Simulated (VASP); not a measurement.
# HfTe2 in VASP: single point with RPBE+D3(BJ)

Aim: the single point of HfTe2 with RPBE+D3(BJ).

Everything below comes from runs of VASP 6.6.1. Logs are shortened: lines on timing, memory, paths and dates and some standing lists are left out, and cuts for length are marked.

### 1 The cell of the first run

The cell holds a slab with vacuum, 3 atoms: a = 3.905 Å, b = 3.905 Å, c = 19.090 Å, α = 90.00°, β = 90.00°, γ = 120.00°.

### 2 Single point, RPBE+D3(BJ)

Input file INCAR:

```
ALGO = Normal
DIPOL = 0.5 0.5 0.304
EDIFF = 1E-6
ENCUT = 400
GGA = RP
GGA_COMPAT = F
IDIPOL = 3
ISIF = 2
ISMEAR = 0
IVDW = 12
LASPH = T
LCHARG = F
LDIPOL = T
LREAL = F
LWAVE = F
NBANDS = 18
NELM = 120
NELMDL = -8
PREC = Accurate
SIGMA = 0.1
```

Input file KPOINTS:

```
k-points
0
Gamma
  11 11 1
```

Input file POSCAR:

```
HfTe2
1.0
    3.9047444234      0.0000000000      0.0000000000
   -1.9523722117      3.3816078659      0.0000000000
    0.0000000000      0.0000000000     19.0898546503
Hf Te
1 2
Direct
    0.0000000000      0.0000000000      0.3035605787
    0.3333333333      0.6666666667      0.3975857747
    0.6666666667      0.3333333333      0.2095353827
```

Potentials or basis: VASP PAW PBE potentials, release 64 (Hf_pv, Te).

On the command line:

```console
cat potpaw_PBE.64/Hf_pv/POTCAR potpaw_PBE.64/Te/POTCAR > POTCAR
mpirun -np 1 vasp_std > vasp.out
```

OUTCAR:

```text
EDIFF = 1E-6
   ENCUT = 400
   GGA = RP
   ISIF = 2
   ISMEAR = 0
   IVDW = 12
   LASPH = T
   LREAL = F
   NELM = 120
   NELMDL = -8
   PREC = Accurate
 IVDW          = 12

 ion  position               nearest neighbor table
   1  0.000  0.000  0.304-   2 2.88   3 2.88   2 2.88   3 2.88   2 2.88   3 2.88
   2  0.333  0.667  0.398-   1 2.88   1 2.88   1 2.88
   3  0.667  0.333  0.210-   1 2.88   1 2.88   1 2.88

  LATTYP: Found a hexagonal cell.
 ALAT       =     3.9047444234
 C/A-ratio  =     4.8888871025

  Lattice vectors:

 A1 = (   3.9047444234,   0.0000000000,   0.0000000000)
 A2 = (  -1.9523722117,   3.3816078659,   0.0000000000)
 A3 = (   0.0000000000,   0.0000000000,  19.0898546503)

Analysis of symmetry for initial positions (statically):
=====================================================================
 Subroutine PRICEL returns:
 Original cell was already a primitive cell.

 Routine SETGRP: Setting up the symmetry group for a
 hexagonal supercell.

 Subroutine GETGRP returns: Found 12 space group operations
 (whereof  6 operations were pure point group operations)
 out of a pool of 24 trial point group operations.

The static configuration has the point symmetry C_3v.
 The point group associated with its full space group is D_3d.

Analysis of symmetry for dynamics (positions and initial velocities):
=====================================================================
 Subroutine PRICEL returns:
 Original cell was already a primitive cell.

 Routine SETGRP: Setting up the symmetry group for a
 hexagonal supercell.

 Subroutine GETGRP returns: Found 12 space group operations
 (whereof  6 operations were pure point group operations)
 out of a pool of 24 trial point group operations.

The dynamic configuration has the point symmetry C_3v.
 The point group associated with its full space group is D_3d.

 Subroutine INISYM returns: Found 12 space group operations
 (whereof  6 operations are pure point group operations),
 and found     1 'primitive' translations

----------------------------------------------------------------------------------------

                                     Primitive cell

  volume of cell :     252.0684

  direct lattice vectors                    reciprocal lattice vectors
     3.904744423  0.000000000  0.000000000     0.256098708  0.147858658  0.000000000
    -1.952372212  3.381607866  0.000000000     0.000000000  0.295717315  0.000000000
[... 84 lines left out ...]
   ISIF   =      2    stress and relaxation
   ISYM   =      2    0-nonsym 1-usesym 2-fastsym
   POTIM  = 0.5000    time-step for ionic-motion
   TEBEG  =    0.0;   TEEND  =   0.0 temperature during run
   PSTRESS=    0.0 pullay stress
   NELECT =      22.0000    total number of electrons
   NUPDOWN=      -1.0000    fix difference up-down
   EMIN   =  10.00;   EMAX   =-10.00  energy-range for DOS
   EFERMI =   0.00;   METHOD = LEGACY
   ISMEAR =     0;   SIGMA  =   0.10  broadening in eV -4-tet -1-fermi 0-gaus
   EFERMI_NEDOS =   21; number of points for ismear=-14 and -15
   IALGO  =     38    algorithm
   IMIX   =      4    mixing-type and parameters
     AMIX     =   0.40;   BMIX     =  1.00
     AMIX_MAG =   1.60;   BMIX_MAG =  1.00
  volume/ion in A,a.u.               =      84.02       567.01
  Fermi-wavevector in a.u.,A,eV,Ry     =   0.726178  1.372277  7.174815  0.527334
  Thomas-Fermi vector in A             =   1.817085
   LORBIT       =      0    0 simple, 1 ext, 2 COOP (PROOUT), +10 PAW based schemes
   GGA     = RP    functional components
   LHFCALC =     F    Hartree Fock is set to
   AEXX    =    0.0000 exact exchange contribution
   IVDW    =    12    specifies the selected vdW correction
   LEPSILON=     F    determine dielectric tensor
   LRPA    =     F    only Hartree local field effects (RPA)
 non-spin polarized calculation
 Gauss-broadening in eV      SIGMA  =   0.10
  energy-cutoff  :      400.00
  volume of cell :      252.07
 maximum number of plane-waves:      4611
 NGX is ok and might be reduce to    28
   NGX = 13   NGY = 13   NGZ = 63

 dipolmoment           0.000000      0.000000      0.000179 electrons x Angstroem

 number of electron      22.0000002 magnetization

 dipolmoment           0.000000      0.000000     -0.000002 electrons x Angstroem

 Free energy of the ion-electron system (eV)
  ---------------------------------------------------
  ext. energy  EPLUGINS =         0.00000000
  ---------------------------------------------------
  free energy    TOTEN  =       -17.65845448 eV

  energy without entropy =      -17.65142193  energy(sigma->0) =      -17.65493820

 E-fermi :  -0.9502     XC(G=0):  -3.9699

 val. band max:       -0.9911921879   @ k =   0.4545   0.0000   0.0000
 cond. band min:      -0.9360658598   @ k =   0.0909  -0.0000   0.0000
 fundamental gap:      0.0551263281
 Fermi energy:        -0.9502011158

 k-point     1 :       0.0000    0.0000    0.0000
  band No.  band energies     occupation
      1     -32.5173      2.00000
      2     -32.5173      2.00000
      3     -32.5073      2.00000
      4     -12.9864      2.00000
      5     -12.0026      2.00000
      6      -5.5495      2.00000
[... 313 lines left out ...]
      5     -11.3675      2.00000
      6      -5.3525      2.00000
[... 10 lines left out ...]
     17       3.9311      0.00000
     18       5.1950      0.00000

------------------------ aborting loop because EDIFF is reached ----------------------------------------

 vacuum level on the upper side and lower side of the slab       (xc-potential included)        -0.122        -0.124

 Edisp (eV)   -5.92175

 E8    (eV) :    -4.2391

  FORCE on cell =-STRESS in cart. coord.  units (eV):
  Direction    XX          YY          ZZ          XY          YZ          ZX
  --------------------------------------------------------------------------------------
  -------------------------------------------------------------------------------------
  Total      -6.58924    -6.58924    -3.68351    -0.00000     0.00000     0.00000
  in kB     -41.88201   -41.88201   -23.41281    -0.00000     0.00000     0.00000
  external pressure =      -35.73 kB  Pullay stress =        0.00 kB

 VOLUME and BASIS-vectors are now :
 -----------------------------------------------------------------------------
  energy-cutoff  :      400.00
  volume of cell :      252.07
      direct lattice vectors                 reciprocal lattice vectors
     3.904744423  0.000000000  0.000000000     0.256098708  0.147858658  0.000000000
    -1.952372212  3.381607866  0.000000000     0.000000000  0.295717315  0.000000000
     0.000000000  0.000000000 19.089854650     0.000000000  0.000000000  0.052383846

 POSITION                                       TOTAL-FORCE (eV/Angst)
 -----------------------------------------------------------------------------------
      0.00000      0.00000      5.79493        -0.000000      0.000000     -0.000000
     -0.00000      2.25441      7.58985         0.000000     -0.000000     -1.017200
      1.95237      1.12720      4.00000         0.000000      0.000000      1.017200
 -----------------------------------------------------------------------------------
    total drift:                                0.000000      0.000000     -0.000025

  FREE ENERGIE OF THE ION-ELECTRON SYSTEM (eV)
  ---------------------------------------------------
  free  energy   TOTEN  =       -23.5802052091 eV

  energy  without entropy=      -23.5731726625  energy(sigma->0) =      -23.57668894

 vacuum level on the upper side and lower side of the slab         3.567         3.566
```

Wall time 3.2 min (1 thread of Intel Xeon 8259CL, shared host); peak memory 0.33 GiB.

What came out:

- Free energy: -23.5802 eV
- Largest force: 1.017 eV/Å
- Band gap on the k mesh: zero (bands 11 and 12 overlap by 0.50 eV)
- Dispersion energy per atom: -1.974 eV

Forces on the atoms (eV/Å):
```
Hf   0.000  0.000  0.000
Te   0.000  0.000 -1.017
Te   0.000  0.000  1.017
```

Caveat: the dispersion term is far too large for a dense solid, which distorts pressure and volume; the PAW data sets were made with another functional, which shifts forces and pressure a little; spin-orbit coupling is left out, which moves the levels of the heavy elements.

The gap in the log of VASP goes by the Fermi energy; the results here count the filled bands.